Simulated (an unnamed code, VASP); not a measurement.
## Li2Se: VASP beside the unnamed code

Contents of POSCAR:

```
Li2Se
1.0
    0.0000000000      2.9412072914      2.9412072914
    2.9412072914      0.0000000000      2.9412072914
    2.9412072914      2.9412072914      0.0000000000
Se Li
1 2
Direct
    0.0000000000      0.0000000000      0.0000000000
    0.7500000000      0.7500000000      0.7500000000
    0.2500000000      0.2500000000      0.2500000000
```

The input INCAR.step1:

```
PREC = Accurate
ENCUT = 830
ISMEAR = -1
SIGMA = 0.05
LREAL = F
LASPH = T
NELM = 120
NBANDS = 13
GGA = PE
ALGO = Normal
EDIFF = 1E-5
LWAVE = T
LCHARG = F
GGA_COMPAT = F
```

File INCAR.step2:

```
PREC = Accurate
ENCUT = 830
EDIFF = 1E-6
ISMEAR = -1
SIGMA = 0.05
LREAL = F
LASPH = T
NELM = 120
ALGO = Normal
ISIF = 2
LWAVE = F
LCHARG = F
METAGGA = R2SCAN
LMIXTAU = T
NBANDS = 13
ISTART = 1
GGA_COMPAT = F
```

Contents of KPOINTS:

```
Automatic mesh
0
Gamma
  8 8 8
```

The input input.yaml:

```yaml
crystal:
  lattice:
    - [0.0, 2.9412072914, 2.9412072914]
    - [2.9412072914, 0.0, 2.9412072914]
    - [2.9412072914, 2.9412072914, 0.0]
  atoms:
    - { symbol: Se, position: [0.0, 0.0, 0.0] }
    - { symbol: Li, position: [0.75, 0.75, 0.75] }
    - { symbol: Li, position: [0.25, 0.25, 0.25] }
hamiltonian:
  xc: r2scan
  pseudopotentials: { kind: paw }
kpoints:
  mp_grid: { grid: [8, 8, 8] }
scf:
  occupations: { method: fermi_dirac, width: 0.05 }
output:
  forces: true
  stress: true
  eigenvalues: true
  write_density: true
  write_potential: true
  elf: true
  volumetric_format: npy
```

Alike in both runs: task single point; functional r2SCAN; k mesh 8 × 8 × 8; occupations fermi-dirac, width 0.05 eV; no spin polarisation.

|  | VASP | unnamed code |
| --- | --- | --- |
| version | VASP 6.6.1 | unnamed code |
| potentials or method | VASP PAW PBE potentials, release 64 (Se, Li_sv) | unnamed-code PAW |
| plane-wave cutoff (eV) | 830 | 500 |
| valence electrons in the cell | 12 | 22 |

VASP gave:

* gap on the k mesh at the Fermi level (eV): 3.41
* least direct gap on the mesh (eV): 4.43
* pressure (GPa): 1.9

Estimate the unnamed code's values.

gap on the k mesh at the Fermi level (eV): 3.44; least direct gap on the mesh (eV): 4.35; pressure (GPa): 2.0.

VASP's potentials were made for PBE, not for r2SCAN. With one functional, cell and mesh, what is left measures potentials, basis and numerics. VASP's potentials hold 12 valence electrons a cell and the unnamed code's 22, so a difference there can come from the potentials and not from the codes.

Run times:

- unnamed code: 2.3 s of wall time on 2 threads of an Arm Neoverse V1, started by `dft run input.yaml --threads 2 --pin off --max-ram 5632MiB --backend cpu --events-out ev --progress --plain --runs-dir out`.

Each run was timed once on a host shared with other jobs, which can slow it. A run may also have computed things that aren't shown. The unnamed code was a development build. These times show the scale of the cost.
